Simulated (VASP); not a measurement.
# Ru (P6_3/mmc) in VASP: notebook, part 2 of 2

VASP 6.6.1.

## (5) Electric field gradients, r2SCAN (14.23 Å³/atom)

This run uses another cell than the first one, of 14.23 Å³/atom.

Input file POSCAR:

```
Ru
1.0
    2.7522248302      0.0000000000      0.0000000000
   -1.3761124151      2.3834966199      0.0000000000
    0.0000000000      0.0000000000      4.3380830997
Ru
2
Direct
    0.3333333333      0.6666666667      0.2500000000
    0.6666666667      0.3333333333      0.7500000000
```

Input file INCAR.step1:

```
SYSTEM = Ru
PREC = Accurate
ENCUT = 520
ISMEAR = -1
SIGMA = 0.05
LREAL = .False.
LASPH = .True.
NELM = 80
NBANDS = 21
GGA = PE
ALGO = Normal
EDIFF = 1E-4
LWAVE = .True.
LCHARG = .False.
```

Input file INCAR.step2:

```
SYSTEM = Ru
PREC = Accurate
ENCUT = 520
EDIFF = 1E-8
ISMEAR = -1
SIGMA = 0.05
LREAL = .False.
LASPH = .True.
NELM = 80
ALGO = Normal
ISIF = 2
LWAVE = .False.
LCHARG = .False.
METAGGA = R2SCAN
LMIXTAU = .True.
LEFG = .True.
NBANDS = 21
ISTART = 1
```

Input file KPOINTS:

```
Automatic mesh
0
Gamma
  14 14 8
  0 0 0
```

Potentials or basis: VASP PAW PBE potentials, release 64 (Ru_pv).

Launch:

```
$ cat potpaw_PBE.64/Ru_pv/POTCAR > POTCAR
$ cp INCAR.step1 INCAR
$ mpirun -np 1 vasp_std > vasp.out
$ cp INCAR.step2 INCAR
$ mpirun -np 1 vasp_std > vasp.out
```

OUTCAR:

```text
SYSTEM = Ru
   PREC = Accurate
   ENCUT = 520
   EDIFF = 1E-8
   ISMEAR = -1
   LREAL = .False.
   LASPH = .True.
   NELM = 80
   ISIF = 2
   METAGGA = R2SCAN
   ISTART = 1

 ion  position               nearest neighbor table
   1  0.333  0.667  0.250-   2 2.69   2 2.69   2 2.69   2 2.69   2 2.69   2 2.69
   2  0.667  0.333  0.750-   1 2.69   1 2.69   1 2.69   1 2.69   1 2.69   1 2.69

  LATTYP: Found a hexagonal cell.
 ALAT       =     2.7522248302
 C/A-ratio  =     1.5762095640

  Lattice vectors:

 A1 = (   2.7522248302,   0.0000000000,   0.0000000000)
 A2 = (  -1.3761124151,   2.3834966199,   0.0000000000)
 A3 = (   0.0000000000,   0.0000000000,   4.3380830997)

Analysis of symmetry for initial positions (statically):
=====================================================================
 Subroutine PRICEL returns:
 Original cell was already a primitive cell.

 Routine SETGRP: Setting up the symmetry group for a
[... 767 lines left out ...]
  volume of cell :       28.46
      direct lattice vectors                 reciprocal lattice vectors
     2.752224830  0.000000000  0.000000000     0.363342409  0.209775838  0.000000000
    -1.376112415  2.383496620  0.000000000     0.000000000  0.419551675  0.000000000
     0.000000000  0.000000000  4.338083100     0.000000000  0.000000000  0.230516562

 POSITION                                       TOTAL-FORCE (eV/Angst)
 -----------------------------------------------------------------------------------
     -0.00000      1.58900      1.08452        -0.000000      0.000000      0.000000
      1.37611      0.79450      3.25356         0.000000     -0.000000      0.000000
 -----------------------------------------------------------------------------------
    total drift:                               -0.000000      0.000000     -0.000000

  FREE ENERGIE OF THE ION-ELECTRON SYSTEM (eV)
  ---------------------------------------------------
  free  energy   TOTEN  =       -50.7956870610 eV

  energy  without entropy=      -50.7789664783  energy(sigma->0) =      -50.78732677

 Electric field gradients (V/A^2)
---------------------------------------------------------------------
 ion       V_xx      V_yy      V_zz      V_xy      V_xz      V_yz
---------------------------------------------------------------------
   1       6.383     6.385   -12.768     0.002     0.000     0.000
   2       6.383     6.385   -12.768     0.002    -0.000     0.000
---------------------------------------------------------------------

 Electric field gradients after diagonalization (V/A^2)
 (convention: |V_zz| > |V_xx| > |V_yy|)
----------------------------------------------------------------------
 ion       V_xx      V_yy      V_zz     asymmetry (V_yy - V_xx)/ V_zz
----------------------------------------------------------------------
   1       6.387     6.381   -12.768       0.000
   2       6.387     6.381   -12.768       0.000
----------------------------------------------------------------------

           NMR quadrupolar parameters

 Cq : quadrupolar parameter    Cq=e*Q*V_zz/h
 eta: asymmetry parameters     (V_yy - V_xx)/ V_zz
 Q  : nuclear electric quadrupole moment in mb (millibarn)
----------------------------------------------------------------------
 ion       Cq(MHz)       eta       Q (mb)
----------------------------------------------------------------------
   1      -0.031       0.000       1.000
   2      -0.031       0.000       1.000
----------------------------------------------------------------------
```

OSZICAR.step1:

```text
N       E                     dE             d eps       ncg     rms          rms(c)
DAV:   1     0.287865939736E+03    0.28787E+03   -0.17499E+04  5048   0.147E+03
DAV:   2    -0.140935938126E+02   -0.30196E+03   -0.29289E+03  5200   0.443E+02
DAV:   3    -0.197948253148E+02   -0.57012E+01   -0.56658E+01  5905   0.682E+01
DAV:   4    -0.198378994281E+02   -0.43074E-01   -0.43028E-01  6382   0.564E+00
DAV:   5    -0.198384363299E+02   -0.53690E-03   -0.53311E-03  5777   0.553E-01    0.159E+01
DAV:   6    -0.185160057165E+02    0.13224E+01   -0.30807E+00  5720   0.171E+01    0.383E+00
DAV:   7    -0.184510248120E+02    0.64981E-01   -0.38958E-01  5873   0.447E+00    0.920E-01
DAV:   8    -0.184444149540E+02    0.66099E-02   -0.16589E-02  5513   0.101E+00    0.333E-01
DAV:   9    -0.184438764111E+02    0.53854E-03   -0.97311E-04  5759   0.332E-01    0.330E-02
DAV:  10    -0.184438884290E+02   -0.12018E-04   -0.70998E-05  3449   0.866E-02
   1 F= -.18443888E+02 E0= -.18435261E+02  d E =-.172551E-01
```

Wall time 3.5 min (1 thread of Intel Xeon 8481C, shared host); peak memory 0.19 GiB.

What came out:

```yaml
Free_energy: -50.7957 eV
Pressure: -14.6 GPa
Band_gap_on_the_k_mesh: zero (bands 14 and 15 overlap by 3.04 eV)
Largest_electric_field_gradient_by_atom: Ru -12.8 V/Å²
```

Electric field gradients, principal values (V/Å²):
```tsv
atom	least	middle	greatest (by size)
1 Ru	6.381	6.387	-12.768
2 Ru	6.381	6.387	-12.768
```

Caveat: the cell stands under tension; without QUAD_EFG the Cq values of the log hold for a quadrupole moment of 1 mb, not for the nuclei; the PAW data sets were made with another functional, which shifts forces and pressure a little.

## (6) Summary

```csv
cell,gap on the mesh (eV),pressure (GPa)
"a = 2.685, b = 2.685, c = 4.232 Å, angles 90.0, 90.0, 120.0°, 2 atoms",none,9.3
"a = 2.708, b = 2.708, c = 4.268 Å, angles 90.0, 90.0, 120.0°, 2 atoms",none,0.1
"a = 2.730, b = 2.730, c = 4.303 Å, angles 90.0, 90.0, 120.0°, 2 atoms",none,-7.8
"a = 2.752, b = 2.752, c = 4.338 Å, angles 90.0, 90.0, 120.0°, 2 atoms",none,-14.6
```

Alike in all rows: task electric field gradients; level r2SCAN; potentials or basis VASP PAW PBE potentials, release 64 (Ru_pv); no spin polarisation; k mesh 14 × 14 × 8; cutoff (eV) 520; smearing fermi-dirac 0.05 eV.

Caveats: the PAW data sets were made with another functional, which shifts forces and pressure a little; an empty level that is flat over the whole mesh can mark a ghost state of the potentials, or a narrow d or f band (at least some runs); the cell stands under tension (at least some runs); the cell stands under pressure (at least some runs).

Total energies depend on the potentials used, so only differences within one code and one set of settings carry meaning.
